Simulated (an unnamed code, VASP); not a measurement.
**CdO: VASP and the unnamed code over several settings**

```
CELL_PARAMETERS angstrom
0.00000 2.34950 2.34950
2.34950 0.00000 2.34950
2.34950 2.34950 0.00000
ATOMIC_POSITIONS crystal
Cd 0.00000 0.00000 0.00000
O 0.50000 0.50000 0.50000
```

Single points on this cell with VASP 6.6.1 and the unnamed code. Each row is one pair of runs. Alike in all rows: spin: off; k mesh: 10 × 10 × 10; smearing: fermi-dirac, width 0.05 eV; VASP's potentials, cutoff: VASP PAW PBE potentials, release 64 (Cd_sv_GW, O), 700 eV; the unnamed code's potentials, cutoff: unnamed-code PAW, 420 eV.

```csv
level,"gap on the k mesh at the Fermi level (eV), VASP","gap on the k mesh at the Fermi level (eV), the unnamed code","pressure (GPa), VASP","pressure (GPa), the unnamed code"
BLYP+D3(BJ),none,?,3.9,?
PBE+D3(BJ),none,none,2.3,2.5
revPBE+D4,none,none,2.4,2.7
```

Q: Fill in what the unnamed code gave in row 1.

A: gap on the k mesh at the Fermi level (eV): none; pressure (GPa): 4.0.

A gap of «none» marks a metal or a gap that the smearing closes.

The unnamed code was a development build.
